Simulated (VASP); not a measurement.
A run of VASP 6.6.1:

File INCAR:

```
SYSTEM = Y
ALGO = Normal ; EDIFF = 1E-6
ENCUT = 500 ; GGA = PE
GGA_COMPAT = .False. ; ISIF = 2
ISMEAR = 0 ; LASPH = .True.
LCHARG = .True. ; LELF = .True.
LREAL = .False. ; LVHAR = .True.
LWAVE = .False. ; NBANDS = 18
NELM = 120 ; PREC = Accurate
SIGMA = 0.1
```

The input KPOINTS:

```
k-points
0
Gamma
  7 7 4
  0 0 0
```

POSCAR

```
Y
1.0
    3.6474000000      0.0000000000      0.0000000000
   -1.8237000000      3.1587410000      0.0000000000
    0.0000000000      0.0000000000      5.7306000000
Y
2
Direct
    0.3333333333      0.6666666667      0.2500000000
    0.6666666667      0.3333333333      0.7500000000
```

Potentials or basis: VASP PAW PBE potentials, release 64 (Y_sv).

Launch:

```sh
$ cat potpaw_PBE.64/Y_sv/POTCAR > POTCAR
$ mpirun -np 1 vasp_std > vasp.out
```

Hardware: 1 thread of Intel Xeon 8259CL, on a shared host.

How long does it take, and how much memory?

Run time: 70 s on 1 thread of Intel Xeon 8259CL, on a shared host, peak memory 0.19 GiB. Counts: scf iterations 14, k points 24.
